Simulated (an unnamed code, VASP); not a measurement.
## One calculation of Ba4Ti4TeO11, two programs

INCAR

```
SYSTEM = Ba4Ti4TeO11
  PREC = Accurate
  ENCUT = 520
  EDIFF = 1E-6
  ISMEAR = -1
  SIGMA = 0.01
  LREAL = Auto
  LASPH = .True.
  NELM = 60
  ALGO = Normal
  ISIF = 2
  LWAVE = .False.
  LCHARG = .False.
  GGA = PE
  IBRION = 2
  NSW = 60
  EDIFFG = -0.03
  KPAR = 2
```

Contents of KPOINTS:

```
regular mesh
0
Gamma
  3 3 3
  0 0 0
```

POSCAR

```
Ba4Ti4TeO11
1.0
   -4.0060000000      4.0060000000      4.0060000000
    4.0060000000     -4.0060000000      4.0060000000
    4.0060000000      4.0060000000     -4.0060000000
Ba Ti Te O
4 4 1 11
Direct
    0.5000000000      0.5000000000      0.5000000000
    0.0000000000      0.0000000000      0.5000000000
    0.0000000000      0.5000000000      0.0000000000
    0.5000000000      0.0000000000      0.0000000000
    0.0000000000      0.0000000000      0.0000000000
    0.5000000000      0.5000000000      0.0000000000
    0.5000000000      0.0000000000      0.5000000000
    0.0000000000      0.5000000000      0.5000000000
    0.0000000000      0.2500000000      0.2500000000
    0.5000000000      0.7500000000      0.2500000000
    0.5000000000      0.2500000000      0.7500000000
    0.0000000000      0.7500000000      0.7500000000
    0.2500000000      0.0000000000      0.2500000000
    0.7500000000      0.5000000000      0.2500000000
    0.7500000000      0.0000000000      0.7500000000
    0.2500000000      0.5000000000      0.7500000000
    0.2500000000      0.2500000000      0.0000000000
    0.7500000000      0.7500000000      0.0000000000
    0.7500000000      0.2500000000      0.5000000000
    0.2500000000      0.7500000000      0.5000000000
```

Input for the unnamed code:

```yaml
crystal:
  lattice:
    - [-4.006, 4.006, 4.006]
    - [4.006, -4.006, 4.006]
    - [4.006, 4.006, -4.006]
  atoms:
    - { symbol: Ba, position: [0.5, 0.5, 0.5] }
    - { symbol: Ba, position: [0.0, 0.0, 0.5] }
    - { symbol: Ba, position: [0.0, 0.5, 0.0] }
    - { symbol: Ba, position: [0.5, 0.0, 0.0] }
    - { symbol: Ti, position: [0.0, 0.0, 0.0] }
    - { symbol: Ti, position: [0.5, 0.5, 0.0] }
    - { symbol: Ti, position: [0.5, 0.0, 0.5] }
    - { symbol: Ti, position: [0.0, 0.5, 0.5] }
    - { symbol: Te, position: [0.0, 0.25, 0.25] }
    - { symbol: O, position: [0.5, 0.75, 0.25] }
    - { symbol: O, position: [0.5, 0.25, 0.75] }
    - { symbol: O, position: [0.0, 0.75, 0.75] }
    - { symbol: O, position: [0.25, 0.0, 0.25] }
    - { symbol: O, position: [0.75, 0.5, 0.25] }
    - { symbol: O, position: [0.75, 0.0, 0.75] }
    - { symbol: O, position: [0.25, 0.5, 0.75] }
    - { symbol: O, position: [0.25, 0.25, 0.0] }
    - { symbol: O, position: [0.75, 0.75, 0.0] }
    - { symbol: O, position: [0.75, 0.25, 0.5] }
    - { symbol: O, position: [0.25, 0.75, 0.5] }
kpoints:
  mp_grid: { grid: [3, 3, 3] }
scf:
  occupations: { method: fermi_dirac, width: 0.01 }
hamiltonian:
  xc: pbe
  pseudopotentials: { kind: paw }
output:
  forces: true
  stress: true
  populations: true
  efg:
    quadrupole_moments_barn: { Ba: 0.236, Ti: 0.247, O: -0.02558 }
    contact_densities: true
  write_density: true
  write_potential: true
  elf: true
  volumetric_format: npy
relax:
  f_tol: 0.03
  max_steps: 40
```

Alike in both runs: task relaxation of the atoms; functional PBE; k mesh 3 × 3 × 3; occupations fermi-dirac, width 0.01 eV; no spin polarisation.

|  | VASP | unnamed code |
| --- | --- | --- |
| version | VASP 6.6.1 | unnamed code |
| potentials or method | VASP PAW PBE potentials, release 64 (Ba_sv, Ti_sv, Te, O) | plane-wave PAW, scalar-relativistic |
| plane-wave cutoff (eV) | 520 | 420 |
| valence electrons in the cell | 160 | 170 |

```tsv
	VASP	unnamed code	unnamed code less VASP
gap on the k mesh at the Fermi level, each at its own relaxed structure (eV)	0.43	0.48	+0.043
```

VASP's potentials hold 160 valence electrons a cell and the unnamed code's 170, so a difference there can come from the potentials and not from the codes. The unnamed code's warnings: stress scf threshold loose.

Spin-orbit coupling is off throughout.

Time and hardware:

- unnamed code: 94 s of wall time on 1 thread of an Arm Neoverse V2, started by `dft run input.yaml --threads 1 --pin off --max-ram 3072MiB --backend cpu --events-out ev --progress --plain --runs-dir out`.

Each run was timed once on a shared host, so it is rough. The unnamed code's time covers its whole relaxation, of 7 steps. The unnamed code was a development build. These times show the scale of the cost.
